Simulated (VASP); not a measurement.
Wanted: the native input for a VASP 6.6.1 run.

| Quantity | Value |
| --- | --- |
| Task | single point |
| Functional | RPBE |
| Potentials or basis | VASP PAW PBE potentials, release 64 (Ca_sv) |
| Cutoff | 500 eV |
| k mesh | 7 × 7 × 7 |
| Occupations | fermi-dirac, width 0.1 eV |
| Spin | no spin polarisation |
| Dipole correction | no |
| Further INCAR settings | ALGO = Normal; EDIFF = 1e-06; NBANDS = 17 |

The structure of Ca lies in POSCAR:

```
Ca
1.0
    0.0000000000      4.3311079910      4.3311079910
    4.3311079910      0.0000000000      4.3311079910
    4.3311079910      4.3311079910      0.0000000000
Ca
2
Direct
    0.1250000000      0.1250000000      0.1250000000
    0.8750000000      0.8750000000      0.8750000000
```

This isn't the form of Ca at room conditions, which is fcc.

One way to write it, as run:

INCAR

```
ALGO = Normal ; EDIFF = 1E-6
ENCUT = 500 ; GGA = RP
GGA_COMPAT = F ; ISIF = 2
ISMEAR = -1 ; LASPH = T
LCHARG = T ; LELF = T
LREAL = F ; LVHAR = T
LWAVE = F ; NBANDS = 17
NELM = 120 ; PREC = Accurate
SIGMA = 0.1
```

KPOINTS

```
k-points
0
Gamma
  7 7 7
```

Potentials or basis: VASP PAW PBE potentials, release 64 (Ca_sv).

Launch:

```bash
$ cat potpaw_PBE.64/Ca_sv/POTCAR > POTCAR
$ mpirun -np 1 vasp_std > vasp.out
```

It gave:

```
Pressure               : 0.2 GPa
Band gap on the k mesh : zero (bands 10 and 11 overlap by 0.76 eV)
```

Caveat: the PAW data sets were made with another functional, which shifts forces and pressure a little.

It took 80 s on 1 thread of Intel(R) Xeon(R) Processor (Emerald Rapids), with other jobs on the host, peak memory 0.32 GiB.
